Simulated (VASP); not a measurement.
H22CO11: single point with PBE+D3(BJ)

H22CO11:

```
CELL_PARAMETERS angstrom
7.12037 0.00000 0.00000
0.00000 7.12037 0.00000
0.00000 0.00000 7.12037
ATOMIC_POSITIONS crystal
O 0.38254 0.20569 0.50561
O 0.10810 0.49443 0.28086
O 0.54022 0.03903 0.99478
O 0.92508 0.66783 0.98534
O 0.66280 0.44005 0.22384
O 0.34873 0.36366 0.93122
O 0.28617 0.86760 0.36862
O 0.78014 0.90505 0.69230
O 0.74912 0.95527 0.29987
O 0.29369 0.73627 0.78767
O 0.04799 0.19776 0.68081
H 0.40815 0.25128 0.63434
H 0.31399 0.09730 0.52065
H 0.00031 0.44909 0.20395
H 0.18948 0.38532 0.32088
H 0.50621 0.17279 0.99963
H 0.64967 0.04125 0.91858
H 0.89087 0.75832 0.89163
H 0.06737 0.70838 0.98335
H 0.60047 0.31758 0.25448
H 0.66725 0.50937 0.35273
H 0.34321 0.48797 0.89434
H 0.22080 0.31781 0.96301
H 0.37397 0.77503 0.31692
H 0.17665 0.79410 0.33025
H 0.87643 0.01675 0.68630
H 0.74773 0.87365 0.57126
H 0.65231 0.01191 0.22434
H 0.80746 0.86001 0.21062
H 0.35498 0.85084 0.83008
H 0.26398 0.79403 0.66380
H 0.01270 0.48305 0.74474
H 0.79018 0.34206 0.65862
C 0.94521 0.34611 0.69131
```

- Program: VASP 6.6.1
- Task: single point
- Functional: PBE
- Dispersion: D3(BJ)
- Potentials or basis: VASP PAW PBE potentials, release 64 (O, H, C)
- Cutoff: 520 eV
- k mesh: 1 × 1 × 1
- Occupations: fermi-dirac, width 0.02 eV
- Spin: no spin polarisation
- Dipole correction: no
- Further INCAR settings: LREAL = Auto; ALGO = Normal; EDIFF = 1e-06; NBANDS = 69

- Pressure: -1.4 GPa
- Largest force: 5.121 eV/Å
- Band gap on the k mesh: 3.13 eV
- Dispersion energy per atom: -0.034 eV

Forces on the atoms (eV/Å):
```
O    2.293  3.373  0.147
O    0.227 -1.022  0.083
O   -1.058  0.386  0.857
O    3.318  0.792  0.846
O   -0.265  0.231  2.459
O   -0.433 -3.640  0.963
O   -0.249 -1.149 -0.355
O    2.336  2.302  3.934
O    1.655 -1.746 -0.118
O   -0.261  1.098 -0.966
O   -2.905  2.668  0.536
H   -0.401 -0.132 -0.560
H   -1.576 -2.733  0.064
H    0.627  0.201  0.698
H   -0.923  0.908 -0.322
H   -0.561  0.124 -0.194
H    1.088 -0.560 -1.162
H   -1.327  0.636 -1.310
H   -2.125 -1.152  0.265
H    0.406  1.175  0.113
H   -0.117 -1.378 -2.340
H   -0.320  3.066 -0.760
H    1.021  0.641 -0.400
H    0.718  0.544  0.248
H   -0.705  0.225  0.282
H   -1.174 -1.759 -0.538
H   -0.726 -0.282 -3.387
H   -0.708  0.070 -0.673
H   -0.662  1.005  0.893
H    0.788  0.071  1.275
H   -0.278 -1.174 -0.169
H   -0.779 -1.019 -0.648
H    0.612 -0.038  0.055
C    2.466 -1.729  0.184
```

Stress tensor (GPa, compression positive):
```
-1.70  0.02  0.65
 0.02 -2.31 -1.35
 0.65 -1.35 -0.08
```

Levels at points of the mesh, in eV from the valence-band top:
| k point | band 43 | band 44 | band 45 | band 46 | band 47 | band 48 | band 49 | band 50 |
| --- | --- | --- | --- | --- | --- | --- | --- | --- |
| (0.00, 0.00, 0.00) | -0.35 | -0.31 | -0.14 | 0.00 | 3.13 | 4.34 | 6.49 | 7.06 |

It took 71 s on 1 thread of Intel Xeon 8259CL (shared host), peak memory 0.35 GiB.

Caveat: the k points lie up to 0.88 Å⁻¹ apart.
